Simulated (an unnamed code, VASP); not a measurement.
# One calculation of SnO2, two programs

```
Sn O
1.0
     4.71351    0.00000    0.00000
     0.00000    4.73668    0.00000
     0.00000    0.00000    3.18662
Sn O
2 4
Cartesian
  2.3568 2.3683 1.5933
  0.0000 0.0000 0.0000
  1.4333 1.4594 0.0000
  3.7901 0.9090 1.5933
  0.9234 3.8277 1.5933
  3.2802 3.2773 0.0000
```

Alike in both runs: functional LDA; k mesh 4 × 4 × 6; occupations gaussian, width 0.1 eV; no spin polarisation.

The unnamed code relaxed the structure, and its values are those at the end. VASP's run is a single point on that final structure, the one shown.

```csv
,VASP,unnamed code
version,VASP 6.6.1,unnamed code
potentials or method,"VASP PAW LDA potentials, release 64 (Sn_d, O), cutoff 520 eV","scalar-relativistic, plane waves, PAW"
valence electrons in the cell,52,52
```

|  | VASP | unnamed code | unnamed code less VASP |
| --- | --- | --- | --- |
| gap on the k mesh at the Fermi level (eV) | 1.20 | 1.18 | -0.029 |
| least direct gap on the mesh (eV) | 1.20 | 1.18 | -0.029 |
| pressure (GPa) | 1.1 | -0.3 | -1.40 |
| rms of the force components (eV/Å) | 0.016 | 0.004 | -0.0124 |

LDA's correlation is that of Perdew and Zunger in VASP and of Perdew and Wang (1992) in the unnamed code.

Time and hardware:

|  | unnamed code | VASP |
| --- | --- | --- |
| wall time | 2.4 s | not given |
| run on | 4 threads | 1 core |
| processor | AMD EPYC 9R45 (Zen 5) | Intel Xeon 6975P-C (Granite Rapids) |
| launch command | `dft run input.yaml --threads 4 --pin off --max-ram 12288MiB --backend cpu --events-out ev --progress --plain --runs-dir out` | `mpirun -np 1 vasp_std > vasp.out` |

Each run was timed once on a host shared with other jobs, which can slow it. The unnamed code's time covers its whole relaxation, of 5 steps. The unnamed code was a development build.
